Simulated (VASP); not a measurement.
# Ti2Co (Fd-3m) in VASP: a series of runs, part 2 of 2

VASP 6.6.1. The steps go on from the part before.

## Step 4: Single point, PBEsol, collinear spin, ferromagnetic start

Contents of INCAR:

```
SYSTEM = Ti2Co
PREC     = Accurate       ! precision mode
ENCUT    = 520            ! plane-wave cutoff, eV
EDIFF    = 1E-6           ! SCF threshold, eV
ISMEAR   = 0              ! smearing method
SIGMA    = 0.1            ! smearing width, eV
LREAL    = .False.        ! projectors in reciprocal space
LASPH    = .True.         ! aspherical terms in the spheres
NELM     = 150            ! most SCF steps
ALGO     = Normal         ! electronic algorithm
ISIF     = 2              ! what is computed and relaxed
LWAVE    = .False.        ! write WAVECAR
LCHARG   = .False.        ! write CHGCAR
ISPIN    = 2              ! spin polarisation
MAGMOM   = 0 0 0 0 0.5 0.5 ! initial moments
LORBIT   = 11             ! projections on sites
LMAXMIX  = 4              ! l up to which the mixer works
GGA      = PS             ! functional
NBANDS   = 46             ! bands
```

Contents of KPOINTS:

```
Automatic mesh
0
Gamma
  10 10 10
  0 0 0
```

Contents of POSCAR:

```
Ti2Co
1.0
    0.0000000000      3.3650000000      3.3650000000
    3.3650000000      0.0000000000      3.3650000000
    3.3650000000      3.3650000000      0.0000000000
Ti Co
4 2
Direct
    0.1250000000      0.1250000000      0.1250000000
    0.6250000000      0.1250000000      0.1250000000
    0.1250000000      0.1250000000      0.6250000000
    0.1250000000      0.6250000000      0.1250000000
    0.5000000000      0.5000000000      0.5000000000
    0.7500000000      0.7500000000      0.7500000000
```

Potentials or basis: VASP PAW PBE potentials, release 64 (Ti_sv, Co).

Run with:

```console
cat potpaw_PBE.64/Ti_sv/POTCAR potpaw_PBE.64/Co/POTCAR > POTCAR
mpirun -np 1 vasp_std > vasp.out
```

OUTCAR:

```text
SYSTEM = Ti2Co
   PREC = Accurate
   ENCUT = 520
   EDIFF = 1E-6
   ISMEAR = 0
   LREAL = .False.
   LASPH = .True.
   NELM = 150
   ISIF = 2
   ISPIN = 2
   LORBIT = 11
   GGA = PS

 ion  position               nearest neighbor table
   1  0.125  0.125  0.125-   2 2.38   3 2.38   4 2.38   3 2.38   4 2.38   2 2.38   6 2.79   5 2.79
                             6 2.79   5 2.79   6 2.79   5 2.79
   2  0.625  0.125  0.125-   1 2.38   3 2.38   4 2.38   1 2.38   3 2.38   4 2.38   6 2.79   5 2.79
                             5 2.79   6 2.79   5 2.79   6 2.79
   3  0.125  0.125  0.625-   1 2.38   1 2.38   2 2.38   4 2.38   4 2.38   2 2.38   6 2.79   5 2.79
                             6 2.79   5 2.79   6 2.79   5 2.79
   4  0.125  0.625  0.125-   1 2.38   3 2.38   1 2.38   2 2.38   3 2.38   2 2.38   6 2.79   5 2.79
                             6 2.79   5 2.79   6 2.79   5 2.79
   5  0.500  0.500  0.500-   1 2.79   1 2.79   1 2.79   2 2.79   3 2.79   4 2.79   4 2.79   2 2.79
                             4 2.79   3 2.79   2 2.79   3 2.79   6 2.91   6 2.91   6 2.91   6 2.91
   6  0.750  0.750  0.750-   2 2.79   3 2.79   4 2.79   1 2.79   1 2.79   1 2.79   2 2.79   2 2.79
                             3 2.79   4 2.79   3 2.79   4 2.79   5 2.91   5 2.91   5 2.91   5 2.91

  LATTYP: Found a face centered cubic cell.
 ALAT       =     6.7300000000

  Lattice vectors:

 A1 = (   0.0000000000,   3.3650000000,   3.3650000000)
 A2 = (   3.3650000000,   0.0000000000,   3.3650000000)
 A3 = (   3.3650000000,   3.3650000000,   0.0000000000)

Analysis of symmetry for initial positions (statically):
=====================================================================
 Subroutine PRICEL returns:
 Original cell was already a primitive cell.

 Routine SETGRP: Setting up the symmetry group for a
 face centered cubic supercell.

 Subroutine GETGRP returns: Found 48 space group operations
 (whereof 24 operations were pure point group operations)
 out of a pool of 48 trial point group operations.

The static configuration has the point symmetry T_d .
 The point group associated with its full space group is O_h .

Analysis of symmetry for dynamics (positions and initial velocities):
[... 1341 lines left out ...]
     44      13.5089      0.00000
     45      14.1968      0.00000

 [... further k-points ...]

 spin component 2

 k-point     1 :       0.0000    0.0000    0.0000
  band No.  band energies     occupation
      1     -46.0268      1.00000
      2     -45.3098      1.00000
      3     -45.3098      1.00000
      4     -45.3098      1.00000
      5     -24.1782      1.00000
      6     -22.7456      1.00000
[... 1141 lines left out ...]
     44      13.6030      0.00000
     45      14.2232      0.00000

 [... further k-points ...]

 [bands above 45 left out]

------------------------ aborting loop because EDIFF is reached ----------------------------------------

  FORCE on cell =-STRESS in cart. coord.  units (eV):
  Direction    XX          YY          ZZ          XY          YZ          ZX
  --------------------------------------------------------------------------------------
  -------------------------------------------------------------------------------------
  Total        7.5730751      7.5730751      7.5730751      0.0000000     -0.0000000      0.0000000
  in kB      159.2200086    159.2200086    159.2200086      0.0000000     -0.0000000      0.0000000
  external PRESSURE =     159.2200086 kB  Pullay stress =       0.0000000 kB

 VOLUME and BASIS-vectors are now :
 -----------------------------------------------------------------------------
  energy-cutoff  :      520.00
  volume of cell :       76.21
      direct lattice vectors                 reciprocal lattice vectors
     0.000000000  3.365000000  3.365000000    -0.148588410  0.148588410  0.148588410
     3.365000000  0.000000000  3.365000000     0.148588410 -0.148588410  0.148588410
     3.365000000  3.365000000  0.000000000     0.148588410  0.148588410 -0.148588410

 POSITION                                       TOTAL-FORCE (eV/Angst)
 -----------------------------------------------------------------------------------
      0.84125      0.84125      0.84125         0.000000      0.000000      0.000000
      0.84125      2.52375      2.52375         0.000000     -0.000000      0.000000
      2.52375      2.52375      0.84125         0.000000     -0.000000      0.000000
      2.52375      0.84125      2.52375         0.000000      0.000000      0.000000
      3.36500      3.36500      3.36500         0.000000      0.000000      0.000000
      5.04750      5.04750      5.04750        -0.000000     -0.000000     -0.000000
 -----------------------------------------------------------------------------------
    total drift:                                0.000000      0.000000      0.000000

  FREE ENERGIE OF THE ION-ELECTRON SYSTEM (eV)
  ---------------------------------------------------
  free  energy   TOTEN  =       -45.8545648251 eV

  energy  without entropy=      -45.8092239942  energy(sigma->0) =      -45.83189441

 total charge

# of ion       s       p       d       tot
------------------------------------------
    1        2.306   6.154   2.331  10.790
    2        2.306   6.154   2.331  10.790
    3        2.306   6.154   2.331  10.790
    4        2.306   6.154   2.331  10.790
    5        0.455   0.460   7.206   8.121
    6        0.455   0.460   7.206   8.121
--------------------------------------------------
tot         10.133  25.536  23.735  59.403

 magnetization (x)

# of ion       s       p       d       tot
------------------------------------------
    1       -0.000  -0.005   0.044   0.040
    2       -0.000  -0.005   0.044   0.040
    3       -0.000  -0.005   0.044   0.040
    4       -0.000  -0.005   0.044   0.040
    5        0.003  -0.004   0.520   0.519
    6        0.003  -0.004   0.520   0.519
--------------------------------------------------
tot          0.006  -0.027   1.217   1.196
```

stdout:

```text
POSCAR found type information on POSCAR TiCo
 POSCAR found :  2 types and       6 ions
 scaLAPACK will be used
 -----------------------------------------------------------------------------
|                                                                             |
|                                                                             |
|     You enforced a specific xc type in the INCAR file but a different       |
|     I HOPE YOU KNOW WHAT YOU ARE DOING!                                     |
|                                                                             |
 -----------------------------------------------------------------------------

 LDA part: xc-table for (Slater+PW92), standard interpolation
 POSCAR, INCAR and KPOINTS ok, starting setup
 FFT: planning ... GRIDC
 FFT: planning ... GRID_SOFT
 FFT: planning ... GRID
 WAVECAR not read
 entering main loop
```

It took 4.2 min on 1 thread of Intel Xeon 6975P-C (Granite Rapids), shared host; peak memory 0.4 GiB.

What came out:

```
Free energy                                           : -45.8546 eV
Pressure                                              : 15.9 GPa
Net moment                                            : 1.13 μB per cell
Site moments                                          : Ti +0.04; Co +0.52 μB
Valence electrons inside the program's atomic spheres : Ti 10.79; Co 8.12
```

Levels at points of the mesh, in eV from the Fermi level:
Spin up:
| k point | band 30 | band 31 | band 32 | band 33 | band 34 | band 35 | band 36 | band 37 | band 38 | band 39 |
| --- | --- | --- | --- | --- | --- | --- | --- | --- | --- | --- |
| (0.00, 0.00, 0.00) | -1.19 | -1.19 | -0.10 | -0.10 | -0.10 | -0.07 | -0.07 | 4.01 | 4.01 | 4.01 |
| (0.50, 0.00, 0.00) | -0.66 | -0.57 | -0.57 | -0.12 | -0.12 | 0.97 | 0.97 | 1.14 | 1.63 | 1.74 |
| (0.50, 0.50, 0.00) | -0.58 | -0.57 | -0.57 | 0.33 | 0.33 | 0.56 | 0.56 | 1.57 | 1.57 | 1.77 |
Spin down:
| k point | band 29 | band 30 | band 31 | band 32 | band 33 | band 34 | band 35 | band 36 |
| --- | --- | --- | --- | --- | --- | --- | --- | --- |
| (0.00, 0.00, 0.00) | -0.82 | -0.82 | -0.82 | 0.19 | 0.19 | 0.23 | 0.23 | 0.23 |
| (0.50, 0.00, 0.00) | -0.43 | -0.41 | -0.41 | -0.14 | -0.10 | -0.10 | 1.19 | 1.25 |
| (0.50, 0.50, 0.00) | -0.57 | -0.57 | -0.13 | -0.13 | 0.45 | 0.45 | 0.89 | 0.89 |

Caveat: the cell stands under pressure; the PAW data sets were made with another functional, which shifts forces and pressure a little.
